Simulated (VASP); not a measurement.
# B15N16 (a cell with a defect) in VASP: further runs, part 2 of 2

VASP 6.6.1. The steps go on from the part before.

**3. Single point, PBE, collinear spin**

INCAR reads:

```
SYSTEM = B15N16
PREC = Accurate
ENCUT = 520
EDIFF = 1E-6
ISMEAR = -1
SIGMA = 0.01
LREAL = Auto
LASPH = .TRUE.
NELM = 200
ALGO = Normal
ISIF = 2
LWAVE = .FALSE.
LCHARG = .FALSE.
ISPIN = 2
MAGMOM = 0 0 0 0 0 0 0 0 0 0 0 0 0 0 0 0.12 0.03 0.01 0.01 0.03 0.17 0.03 0.01 0.01 0.03 0.06 0.01 0.01 0.01 0.01 0.17
LORBIT = 11
NUPDOWN = 1.0
GGA = PE
NBANDS = 88
NELECT = 127.0
GGA_COMPAT = .FALSE.
```

KPOINTS reads:

```
regular mesh
0
G
  1 1 1
  0 0 0
```

POSCAR reads:

```
B15N16
1.0
   -3.6241103800      3.6241103800     -3.6241103800
    3.6241103800      3.6241103800      3.6241103800
    3.6241103800     -3.6241103800     -3.6241103800
B N
15 16
Direct
    0.1732263740      0.1628711430      0.2496001515
    0.0056801526      0.2487556684      0.7590299995
    0.0053781475      0.4965000542      0.4988236589
   -0.0058968954      0.7459924551      0.2494388706
    0.2484916036      0.0057011233      0.7587455159
    0.2512662156      0.5136866168      0.2494362492
    0.2478224739      0.7548790498      0.0009536133
    0.4963138016      0.0033689647      0.4979551699
    0.5183289975      0.2519906692      0.2494334899
    0.4934164009      0.4929480100     -0.0096322949
    0.4960860215      0.7391843016      0.7398615712
    0.7483330295     -0.0062060748      0.2494394224
    0.7560012562      0.2471319596      0.0000558758
    0.7392109288      0.4963834738      0.7401624726
    0.7524948785      0.7520315924      0.5085311447
   -0.0258954585     -0.0279045033      0.2494300408
    0.0106169504      0.2687328469      0.0173961313
   -0.0018848764      0.4982593825      0.7490699000
    0.0005703469      0.7484965179      0.5068460415
    0.2689800800      0.0112470360      0.0203876241
    0.2458666836      0.2456442842      0.7723638925
    0.2426512738      0.5007410950      0.4814665717
    0.2485908004      0.7575704689      0.2494610829
    0.4984780568     -0.0013513661      0.7498096678
    0.4980449850      0.2402971788      0.4785327482
    0.5062543101      0.5048928725      0.2494490800
    0.4920799349      0.7434547289     -0.0072536422
    0.7487913489      0.0001579698      0.5061603560
    0.7600679094      0.2482180192      0.2494456308
    0.7431774194      0.4910896229     -0.0079492612
    0.7229487309      0.7227364030      0.7265100187
```

Potentials or basis: VASP PAW PBE potentials, release 64 (B, N).

On the command line:

```console
> cat potpaw_PBE.64/B/POTCAR potpaw_PBE.64/N/POTCAR > POTCAR
> mpirun -np 1 vasp_gam > vasp.out
```

OUTCAR:

```text
SYSTEM = B15N16
   PREC = Accurate
   ENCUT = 520
   EDIFF = 1E-6
   ISMEAR = -1
   LREAL = Auto
   LASPH = .TRUE.
   NELM = 200
   ISIF = 2
   ISPIN = 2
   LORBIT = 11
   NUPDOWN = 1.0
   GGA = PE
   NELECT = 127.0

 ion  position               nearest neighbor table
   1  0.173  0.163  0.250-  16 1.41  25 1.84  20 1.84  22 1.93  17 1.93   9 2.05   6 2.09
   2  0.006  0.249  0.759-  21 1.49  17 1.57  28 1.59  18 1.60
   3  0.005  0.497  0.499-  22 1.52  29 1.55  19 1.58  18 1.58
   4  0.994  0.746  0.249-  16 1.47  23 1.57  30 1.60  19 1.60
   5  0.248  0.006  0.759-  21 1.49  19 1.58  20 1.59  24 1.60
   6  0.251  0.514  0.249-  17 1.50  22 1.50  23 1.54  26 1.62   1 2.09
   7  0.248  0.755  0.001-  20 1.53  23 1.55  27 1.58  18 1.59
   8  0.496  0.003  0.498-  25 1.53  23 1.55  28 1.58  24 1.59
   9  0.518  0.252  0.249-  20 1.51  25 1.51  29 1.53  26 1.61   1 2.05
  10  0.493  0.493  0.990-  21 1.50  30 1.57  27 1.57  26 1.58
  11  0.496  0.739  0.740-  31 1.49  22 1.57  27 1.59  24 1.60
  12  0.748  0.994  0.249-  16 1.47  29 1.57  27 1.60  28 1.60
  13  0.756  0.247  0.000-  17 1.52  29 1.55  30 1.58  24 1.58
  14  0.739  0.496  0.740-  31 1.49  30 1.58  25 1.59  18 1.60
  15  0.752  0.752  0.509-  31 1.50  19 1.57  28 1.57  26 1.58
  16  0.974  0.972  0.249-   1 1.41   4 1.47  12 1.47
  17  0.011  0.269  0.017-   6 1.50  13 1.52   2 1.57   1 1.93
  18  0.998  0.498  0.749-   3 1.58   7 1.59  14 1.60   2 1.60
[... 429 lines left out ...]
    -3.624110380  3.624110380 -3.624110380     0.000000000  0.137964893 -0.137964893
     3.624110380  3.624110380  3.624110380     0.137964893  0.137964893  0.000000000
     3.624110380 -3.624110380 -3.624110380     0.137964893  0.000000000 -0.137964893

 POSITION                                       TOTAL-FORCE (eV/Angst)
 -----------------------------------------------------------------------------------
      0.86705      0.31348     -0.94211         0.027272      0.016014      0.020606
      3.63174     -1.82870     -1.86988         0.003013     -0.011585      0.026068
      3.58767      0.01107     -0.02791         0.011865     -0.008224      0.001044
      0.00481      5.40230     -1.80317        -0.016848     -0.012830     -0.018189
      1.86988     -1.82855     -3.62968        -0.023242     -0.018072     -0.010483
      1.85502      1.86829      0.04706        -0.013280      0.029977     -0.010191
[... 23 lines left out ...]
      2.68171      0.87782     -4.50890        -0.005777      0.005520     -0.002894
      2.63218      2.60637     -2.63372         0.013020      0.004050     -0.012301
 -----------------------------------------------------------------------------------
    total drift:                                0.000182      0.006891      0.001145

  FREE ENERGIE OF THE ION-ELECTRON SYSTEM (eV)
  ---------------------------------------------------
  free  energy   TOTEN  =      -243.2283697218 eV

  energy  without entropy=     -243.2283697218  energy(sigma->0) =     -243.22836972

 total charge

# of ion       s       p       d       tot
------------------------------------------
    1        0.626   1.141   0.000   1.767
    2        0.681   1.387   0.000   2.067
    3        0.686   1.400   0.000   2.086
    4        0.687   1.400   0.000   2.087
    5        0.679   1.379   0.000   2.059
    6        0.701   1.458   0.000   2.159
[... 23 lines left out ...]
   30        1.208   2.775   0.000   3.983
   31        1.223   2.782   0.000   4.006
--------------------------------------------------
tot         29.668  65.254   0.000  94.922

 magnetization (x)

# of ion       s       p       d       tot
------------------------------------------
    1       -0.002   0.002   0.000   0.000
    2       -0.002  -0.004   0.000  -0.006
    3       -0.000  -0.001   0.000  -0.001
    4       -0.001  -0.004   0.000  -0.006
    5       -0.002  -0.004   0.000  -0.006
    6       -0.001  -0.002   0.000  -0.002
[... 23 lines left out ...]
   30        0.000   0.015   0.000   0.016
   31        0.008   0.186   0.000   0.194
--------------------------------------------------
tot          0.010   0.773   0.000   0.782
```

stdout:

```text
POSCAR found type information on POSCAR B N
 POSCAR found :  2 types and      31 ions
 scaLAPACK will be used
 LDA part: xc-table for (Slater+PW92), standard interpolation
 POSCAR, INCAR and KPOINTS ok, starting setup
 FFT: planning ... GRIDC
 FFT: planning ... GRID_SOFT
 FFT: planning ... GRID
 WAVECAR not read
 entering main loop
 the old and the new charge density differ
 old charge density:   125.00000 new  127.00000
    0.281E+01
```

It took 54 s on 1 thread of AMD EPYC 9R45 (Zen 5), shared host; peak memory 0.35 GiB.

Results:

* Free energy: -243.2284 eV
* Largest force: 0.042 eV/Å
* Net moment: 1.00 μB per cell
* Site moments: B +0.00, -0.01, -0.00 (each value once); N +0.15, +0.04, +0.01, +0.02, +0.19, +0.06 (each value once) μB
* Valence electrons inside the program's atomic spheres: B 1.77, 2.07, 2.09, 2.06, 2.16, 2.08, 2.17, 2.10 (each value once); N 4.09, 3.98, 3.96, 3.97, 4.01, 4.03 (each value once)

Forces on the atoms (eV/Å):
```
B    0.027  0.016  0.021
B    0.003 -0.012  0.026
B    0.012 -0.008  0.001
B   -0.017 -0.013 -0.018
B   -0.023 -0.018 -0.010
B   -0.013  0.030 -0.010
B   -0.008 -0.008  0.003
B    0.001 -0.007 -0.010
B    0.016  0.012  0.011
B    0.005  0.017 -0.004
B    0.024 -0.009  0.000
B    0.019 -0.007  0.019
B    0.000 -0.009  0.008
B   -0.007 -0.013 -0.018
B   -0.005  0.020  0.006
N   -0.007  0.040 -0.009
N   -0.018 -0.015 -0.002
N    0.002 -0.004 -0.003
N   -0.007  0.004 -0.008
N   -0.017 -0.008  0.019
N   -0.008  0.012  0.013
N   -0.005 -0.016 -0.020
N    0.003 -0.002  0.006
N   -0.004 -0.008 -0.002
N    0.020 -0.006 -0.009
N    0.001 -0.007  0.002
N   -0.001  0.004  0.007
N    0.006  0.003  0.004
N   -0.008  0.001 -0.007
N   -0.006  0.006 -0.003
N    0.013  0.004 -0.012
```

Caveat: the k points lie up to 1.23 Å⁻¹ apart; the cell carries a net charge on a neutralising background, which shifts energy and pressure; the total moment is fixed, so each spin has its own Fermi level.
